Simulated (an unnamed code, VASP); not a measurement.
**Two plane-wave programs on Si2B3**

Contents of INCAR:

```
SYSTEM = Si2B3
ALGO = Normal ; EDIFF = 1E-7
EDIFFG = -0.08 ; ENCUT = 500
GGA = PE ; GGA_COMPAT = .False.
IBRION = 2 ; ISIF = 3
ISMEAR = 0 ; LASPH = .True.
LCHARG = .False. ; LREAL = .False.
LWAVE = .False. ; NELM = 120
NELMIN = 4 ; NSW = 36
PREC = Accurate ; SIGMA = 0.2
```

KPOINTS

```
k-points
0
Gamma
  4 4 4
  0 0 0
```

Contents of POSCAR:

```
Si2B3
1.0
    3.7172927700      0.0000000000      0.0000000000
    0.0000000000      3.7172927700      0.0000000000
    0.0000000000      0.0000000000      3.7172927700
Si B
2 3
Direct
    0.5000000000      0.5000000000      0.5000000000
    0.0000000000      0.0000000000      0.0000000000
    0.5000000000      0.0000000000      0.0000000000
    0.0000000000      0.5000000000      0.0000000000
    0.0000000000      0.0000000000      0.5000000000
```

Input for the unnamed code:

```yaml
crystal:
  lattice:
    - [3.71729277, 0.0, 0.0]
    - [0.0, 3.71729277, 0.0]
    - [0.0, 0.0, 3.71729277]
  atoms:
    - { symbol: Si, position: [0.5, 0.5, 0.5] }
    - { symbol: Si, position: [0.0, 0.0, 0.0] }
    - { symbol: B, position: [0.5, 0.0, 0.0] }
    - { symbol: B, position: [0.0, 0.5, 0.0] }
    - { symbol: B, position: [0.0, 0.0, 0.5] }
basis:
  ecutwfc: 420
kpoints:
  mp_grid: { grid: [4, 4, 4] }
hamiltonian:
  xc: pbe
scf:
  occupations: { method: gaussian, width: 0.2 }
  lower_state_search: "off"
output:
  forces: true
  stress: true
  eigenvalues: true
relax:
  adjacent_minimum: "off"
  f_tol: 0.08
  max_steps: 16
  cell: { stress_tol: 0.8 }
```

Alike in both runs: task relaxation of cell and atoms; functional PBE; k mesh 4 × 4 × 4; occupations gaussian, width 0.2 eV; no spin polarisation.

```csv
,VASP,unnamed code
version,VASP 6.6.1,unnamed code
potentials or method,"VASP PAW PBE potentials, release 64 (Si, B), cutoff 500 eV","scalar-relativistic, plane waves, PAW"
valence electrons in the cell,17,17
```

The unnamed code gave:

| Item | Value |
| --- | --- |
| gap on the k mesh at the Fermi level, each at its own relaxed structure (eV) | none |
| relaxed volume (Å³/atom) | 12.74 |
| relaxed cell length with the largest relative difference (Å) | 3.994 |

Q: What did VASP give for the same quantities?

A: gap on the k mesh at the Fermi level, each at its own relaxed structure (eV): none; relaxed volume (Å³/atom): 12.72; relaxed cell length with the largest relative difference (Å): 3.992.

A gap of «none» marks a metal or a gap that the smearing closes.

The k mesh is coarse, so the values compare programs but aren't converged. Noted on VASP's run: the volume moved by over 15 %.

Time and hardware:

- unnamed code: 6.3 s of wall time on 1 thread of an Intel Xeon at 2.5 GHz (Skylake/Cascade Lake), started by `dft run input.yaml --threads 1 --pin off --max-ram 2560MiB --backend cpu --events-out ev --progress --plain --runs-dir out`.

Each time is that of a single run on a host shared with other jobs, which can slow it. The unnamed code's time covers its whole relaxation, of 5 steps. The unnamed code was a development build.
